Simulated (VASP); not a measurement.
# Eu (Im-3m) in VASP: single point with LDA

Aim: the single point of Eu with LDA.

Everything below comes from runs of VASP 6.6.1. Logs are shortened: lines on timing, memory, paths and dates and some standing lists are left out, and cuts for length are marked.

## (1) The cell of the first run

Symmetry: Im-3m, No. 229, cubic system. Conventional cell: a = 4.606 Å, b = 4.606 Å, c = 4.606 Å, α = 90.00°, β = 90.00°, γ = 90.00°. Eu (site symmetry m-3m) has 14 Eu at 3.99 to 4.61 Å within 5.2 Å.

## (2) Single point, LDA, collinear spin, ferromagnetic start

INCAR

```
PREC = Accurate
ENCUT = 600
EDIFF = 1E-6
ISMEAR = -1
SIGMA = 0.05
LREAL = False
LASPH = True
NELM = 200
ALGO = Normal
ISIF = 2
LWAVE = False
LCHARG = False
ISPIN = 2
MAGMOM = 7
LORBIT = 11
LMAXMIX = 6
GGA = CA
NBANDS = 18
GGA_COMPAT = False
```

KPOINTS

```
Automatic mesh
0
Gamma
  12 12 12
```

POSCAR

```
Eu
1.0
   -2.3030000000      2.3030000000      2.3030000000
    2.3030000000     -2.3030000000      2.3030000000
    2.3030000000      2.3030000000     -2.3030000000
Eu
1
Direct
    0.0000000000      0.0000000000      0.0000000000
```

Potentials or basis: VASP PAW PBE potentials, release 64 (Eu).

Started as:

```sh
$ cat potpaw_PBE.64/Eu/POTCAR > POTCAR
$ mpirun -np 1 vasp_std > vasp.out
```

OUTCAR:

```text
PREC = Accurate
   ENCUT = 600
   EDIFF = 1E-6
   ISMEAR = -1
   LREAL = False
   LASPH = True
   NELM = 200
   ISIF = 2
   ISPIN = 2
   LORBIT = 11
   GGA = CA

 ion  position               nearest neighbor table
   1  0.000  0.000  0.000-

  LATTYP: Found a body centered cubic cell.
 ALAT       =     4.6060000000

  Lattice vectors:

 A1 = (  -2.3030000000,   2.3030000000,   2.3030000000)
 A2 = (   2.3030000000,  -2.3030000000,   2.3030000000)
 A3 = (   2.3030000000,   2.3030000000,  -2.3030000000)

Analysis of symmetry for initial positions (statically):
=====================================================================
 Subroutine PRICEL returns:
 Original cell was already a primitive cell.

 Routine SETGRP: Setting up the symmetry group for a
 body centered cubic supercell.

 Subroutine GETGRP returns: Found 48 space group operations
 (whereof 48 operations were pure point group operations)
 out of a pool of 48 trial point group operations.

The static configuration has the point symmetry O_h .

Analysis of symmetry for dynamics (positions and initial velocities):
=====================================================================
 Subroutine PRICEL returns:
 Original cell was already a primitive cell.

 Routine SETGRP: Setting up the symmetry group for a
 body centered cubic supercell.

 Subroutine GETGRP returns: Found 48 space group operations
 (whereof 48 operations were pure point group operations)
 out of a pool of 48 trial point group operations.

The dynamic configuration has the point symmetry O_h .

Analysis of structural, dynamic, and magnetic symmetry:
=====================================================================
 Subroutine PRICEL returns:
 Original cell was already a primitive cell.

 Routine SETGRP: Setting up the symmetry group for a
 body centered cubic supercell.

 Subroutine GETGRP returns: Found 48 space group operations
 (whereof 48 operations were pure point group operations)
 out of a pool of 48 trial point group operations.

The overall configuration has the point symmetry O_h .

 Subroutine INISYM returns: Found 48 space group operations
 (whereof 48 operations are pure point group operations),
 and found     1 'primitive' translations

----------------------------------------------------------------------------------------

                                     Primitive cell

  volume of cell :      48.8587

  direct lattice vectors                    reciprocal lattice vectors
    -2.303000000  2.303000000  2.303000000     0.000000000  0.217108120  0.217108120
     2.303000000 -2.303000000  2.303000000     0.217108120  0.000000000  0.217108120
     2.303000000  2.303000000 -2.303000000     0.217108120  0.217108120  0.000000000

  length of vectors
     3.988913010  3.988913010  3.988913010     0.307037248  0.307037248  0.307037248

  position of ions in fractional coordinates (direct lattice)
     0.000000000  0.000000000  0.000000000

  ion indices of the primitive-cell ions
   primitive index   ion index
                 1           1

----------------------------------------------------------------------------------------

 KPOINTS: Automatic mesh

Automatic generation of k-mesh.
 Grid dimensions read from file:
 generate k-points for:   12   12   12

 Generating k-lattice:

  Cartesian coordinates                     Fractional coordinates (reciprocal lattice)
     0.000000000  0.018092343  0.018092343     0.083333333  0.000000000  0.000000000
     0.018092343  0.000000000  0.018092343     0.000000000  0.083333333  0.000000000
     0.018092343  0.018092343  0.000000000     0.000000000  0.000000000  0.083333333

  Length of vectors
     0.025586437  0.025586437  0.025586437

  Shift w.r.t. Gamma in fractional coordinates (k-lattice)
     0.000000000  0.000000000  0.000000000

 Subroutine IBZKPT returns following result:
 ===========================================

 Found     72 irreducible k-points:

 Following reciprocal coordinates:
            Coordinates               Weight
  0.000000  0.000000  0.000000      1.000000
  0.083333  0.000000  0.000000     12.000000
  0.166667  0.000000  0.000000     12.000000
  0.250000  0.000000  0.000000     12.000000
  0.333333  0.000000  0.000000     12.000000
  0.416667  0.000000  0.000000     12.000000
[... 16 lines left out ...]
  0.333333  0.083333  0.083333     24.000000
  0.416667  0.083333  0.083333     12.000000
 [... further k-points ...]
   k-points           NKPTS =     72   k-points in BZ     NKDIM =     72   number of bands    NBANDS=     18
   number of dos      NEDOS =    301   number of ions     NIONS =      1
   total plane-waves  NPLWV =  32768
   dimension x,y,z NGX =    32 NGY =   32 NGZ =   32
   dimension x,y,z NGXF=    64 NGYF=   64 NGZF=   64
   ions per type =               1
   NGX,Y,Z   is equivalent  to a cutoff of  13.34, 13.34, 13.34 a.u.
   NGXF,Y,Z  is equivalent  to a cutoff of  26.67, 26.67, 26.67 a.u.
 SYSTEM =  unknown system
   PREC   = accura    normal or accurate (medium, high low for compatibility)
   ISTART =      0    job   : 0-new  1-cont  2-samecut
   ICHARG =      2    charge: 1-file 2-atom 10-const
   ISPIN  =      2    spin polarized calculation?
   LNONCOLLINEAR =      F non collinear calculations
   LSORBIT =      F    spin-orbit coupling
   LASPH  =      T    aspherical Exc in radial PAW
   ENCUT  =  600.0 eV  44.10 Ry    6.64 a.u.   7.97  7.97  7.97*2*pi/ulx,y,z
   NELM   =    200;   NELMIN=  2; NELMDL= -5     # of ELM steps
   EDIFF  = 0.1E-05   stopping-criterion for ELM
   LREAL  =      F    real-space projection
   EDIFFG = 0.1E-04   stopping-criterion for IOM
   NSW    =      0    number of steps for IOM
   IBRION =     -1    ionic relax: 0-MD 1-quasi-New 2-CG
   NFREE  =      0    steps in history (QN), initial steepest desc. (CG)
   ISIF   =      2    stress and relaxation
   ISYM   =      2    0-nonsym 1-usesym 2-fastsym
   POTIM  = 0.5000    time-step for ionic-motion
   TEBEG  =    0.0;   TEEND  =   0.0 temperature during run
   PSTRESS=    0.0 pullay stress
   NELECT =      17.0000    total number of electrons
   NUPDOWN=      -1.0000    fix difference up-down
   EMIN   =  10.00;   EMAX   =-10.00  energy-range for DOS
   EFERMI =   0.00;   METHOD = LEGACY
   ISMEAR =    -1;   SIGMA  =   0.05  broadening in eV -4-tet -1-fermi 0-gaus
   EFERMI_NEDOS =   21; number of points for ismear=-14 and -15
   IALGO  =     38    algorithm
   IMIX   =      4    mixing-type and parameters
     AMIX     =   0.40;   BMIX     =  1.00
     AMIX_MAG =   1.60;   BMIX_MAG =  1.00
  volume/ion in A,a.u.               =      48.86       329.71
  Fermi-wavevector in a.u.,A,eV,Ry     =   1.151447  2.175919 18.039008  1.325830
  Thomas-Fermi vector in A             =   2.288104
   LORBIT       =     11    0 simple, 1 ext, 2 COOP (PROOUT), +10 PAW based schemes
   GGA     = CA    functional components
   LHFCALC =     F    Hartree Fock is set to
   AEXX    =    0.0000 exact exchange contribution
   IVDW    =     0    specifies the selected vdW correction
   LEPSILON=     F    determine dielectric tensor
   LRPA    =     F    only Hartree local field effects (RPA)
 spin polarized calculation
  energy-cutoff  :      600.00
  volume of cell :       48.86
 maximum number of plane-waves:      1662
   NGX = 15   NGY = 15   NGZ = 15

 number of electron      17.0000002 magnetization       7.2285014

 Free energy of the ion-electron system (eV)
  ---------------------------------------------------
  ext. energy  EPLUGINS =         0.00000000
  ---------------------------------------------------
  free energy    TOTEN  =       -11.18713412 eV

  energy without entropy =      -11.17546493  energy(sigma->0) =      -11.18129952

 E-fermi :   1.3209     XC(G=0):  -8.5141

 val. band max:        1.3156235776   @ k =   0.5000   0.5000   0.2500
 cond. band min:       1.3276903663   @ k =  -0.4167   0.4167   0.4167
 fundamental gap:      0.0120667886
 Fermi energy:         1.3209134988

 spin component 1

 k-point     1 :       0.0000    0.0000    0.0000
  band No.  band energies     occupation
      1     -40.1646      1.00000
      2     -18.9555      1.00000
      3     -18.9555      1.00000
      4     -18.9555      1.00000
      5      -2.7458      1.00000
      6       0.8264      0.99995
[... 10 lines left out ...]
     17       4.4743      0.00000
     18      10.2622      0.00000

 k-point     2 :       0.0833    0.0000    0.0000
  band No.  band energies     occupation
      1     -40.1634      1.00000
      2     -18.9748      1.00000
      3     -18.9618      1.00000
      4     -18.9554      1.00000
      5      -2.6075      1.00000
      6       0.8261      0.99995
[... 10 lines left out ...]
     17       4.4812      0.00000
     18      10.3799      0.00000
[... 442 lines left out ...]
 k-point    24 :       0.4167    0.0833    0.0833
  band No.  band energies     occupation
      1     -40.1460      1.00000
      2     -19.2139      1.00000
      3     -19.0600      1.00000
      4     -18.9735      1.00000
      5       0.0697      1.00000
      6       0.8349      0.99994
[... 10 lines left out ...]
     17       6.5729      0.00000
     18       6.6461      0.00000

 [... further k-points ...]

 spin component 2

 k-point     1 :       0.0000    0.0000    0.0000
  band No.  band energies     occupation
      1     -37.3219      1.00000
      2     -16.7860      1.00000
      3     -16.7860      1.00000
      4     -16.7860      1.00000
      5      -2.2066      1.00000
      6       3.8060      0.00000
[... 10 lines left out ...]
     17       5.4725      0.00000
     18      11.0377      0.00000

 k-point     2 :       0.0833    0.0000    0.0000
  band No.  band energies     occupation
      1     -37.3203      1.00000
      2     -16.8110      1.00000
      3     -16.7940      1.00000
      4     -16.7861      1.00000
      5      -2.0627      1.00000
      6       3.6727      0.00000
[... 10 lines left out ...]
     17       5.5413      0.00000
     18      11.1599      0.00000
[... 442 lines left out ...]
 k-point    24 :       0.4167    0.0833    0.0833
  band No.  band energies     occupation
      1     -37.2976      1.00000
      2     -17.1163      1.00000
      3     -16.9178      1.00000
      4     -16.8100      1.00000
      5       0.6933      1.00000
      6       2.3637      0.00000
[... 10 lines left out ...]
     17       7.6622      0.00000
     18       7.8416      0.00000

 [... further k-points ...]

------------------------ aborting loop because EDIFF is reached ----------------------------------------

  FORCE on cell =-STRESS in cart. coord.  units (eV):
  Direction    XX          YY          ZZ          XY          YZ          ZX
  --------------------------------------------------------------------------------------
  -------------------------------------------------------------------------------------
  Total       -1.1262123     -1.1262123     -1.1262123      0.0000000      0.0000000     -0.0000000
  in kB      -36.9308267    -36.9308267    -36.9308267      0.0000000      0.0000000     -0.0000000
  external PRESSURE =     -36.9308267 kB  Pullay stress =       0.0000000 kB

 VOLUME and BASIS-vectors are now :
 -----------------------------------------------------------------------------
  energy-cutoff  :      600.00
  volume of cell :       48.86
      direct lattice vectors                 reciprocal lattice vectors
    -2.303000000  2.303000000  2.303000000     0.000000000  0.217108120  0.217108120
     2.303000000 -2.303000000  2.303000000     0.217108120  0.000000000  0.217108120
     2.303000000  2.303000000 -2.303000000     0.217108120  0.217108120  0.000000000

 POSITION                                       TOTAL-FORCE (eV/Angst)
 -----------------------------------------------------------------------------------
      0.00000      0.00000      0.00000         0.000000      0.000000     -0.000000
 -----------------------------------------------------------------------------------
    total drift:                                0.000000      0.000000     -0.000000

  FREE ENERGIE OF THE ION-ELECTRON SYSTEM (eV)
  ---------------------------------------------------
  free  energy   TOTEN  =       -11.1871341151 eV

  energy  without entropy=      -11.1754649299  energy(sigma->0) =      -11.18129952

 total charge

# of ion       s       p       d       f       tot
--------------------------------------------------
    1        2.077   5.659   0.237   6.684  14.657

 magnetization (x)

# of ion       s       p       d       f       tot
--------------------------------------------------
    1       -0.001  -0.079   0.100   6.682   6.701
```

It took 3.4 min on 1 thread of Intel Xeon (Emerald Rapids), shared host; peak memory 0.26 GiB.

What came out:

| Item | Value |
| --- | --- |
| Free energy | -11.1871 eV |
| Pressure | -3.7 GPa |
| Net moment | 7.23 μB per cell |
| Site moments | Eu +6.70 μB |
| Valence electrons inside the program's atomic spheres | Eu 14.66 |

Caveat: the cell stands under tension; the PAW data sets were made with another functional, which shifts forces and pressure a little; spin-orbit coupling is left out, which moves the levels of the heavy elements; semilocal functionals describe open f shells poorly, which spoils levels, moments and volumes. The state reached can hang on the start; a lower one may exist.
